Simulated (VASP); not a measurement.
Crystal: C.

```xyz
4
Lattice="2.4700 0.0000 0.0000 -1.2350 2.1391 0.0000 0.0000 0.0000 6.7900" Properties=species:S:1:pos:R:3 pbc="T T T"
C     0.0000    0.0000    0.0000
C     0.0000    0.0000    3.3950
C     0.0000    1.4261    0.0340
C     1.2350    0.7130    3.4289
```

Base run:

```yaml
Program: VASP 6.6.1
Functional: r2SCAN
Potentials_or_basis: VASP PAW PBE potentials, release 64 (C)
Cutoff: 660 eV
k_mesh: 10 × 10 × 3
Occupations: fermi-dirac, width 0.1 eV
Spin: no spin polarisation
```

Its results: pressure -4.5 GPa; largest force 0.589 eV/Å.

Question: The run is repeated on the same cell with these changes: functional from r2SCAN to BLYP; cutoff from 660 eV to 600 eV. What comes out?

Answer: Pressure 2.2 GPa; largest force 0.577 eV/Å.

Caveats: the PAW data sets were made with another functional, which shifts forces and pressure a little; the stress differs along the axes, from -7 to 1 GPa (at least some runs); this functional lacks dispersion, which binds layers or chains, so the pressure and a relaxed spacing across them are unreliable (at least some runs).

Wall time of the runs with 4 atoms in the input: BLYP single point, 36 s; r2SCAN single point, 75 s. They ran on one MPI rank of Intel Xeon (Emerald Rapids). Launch command: `mpirun -np 1 vasp_std > vasp.out`. Each time covers all that its run computed. The hosts were shared with other jobs.
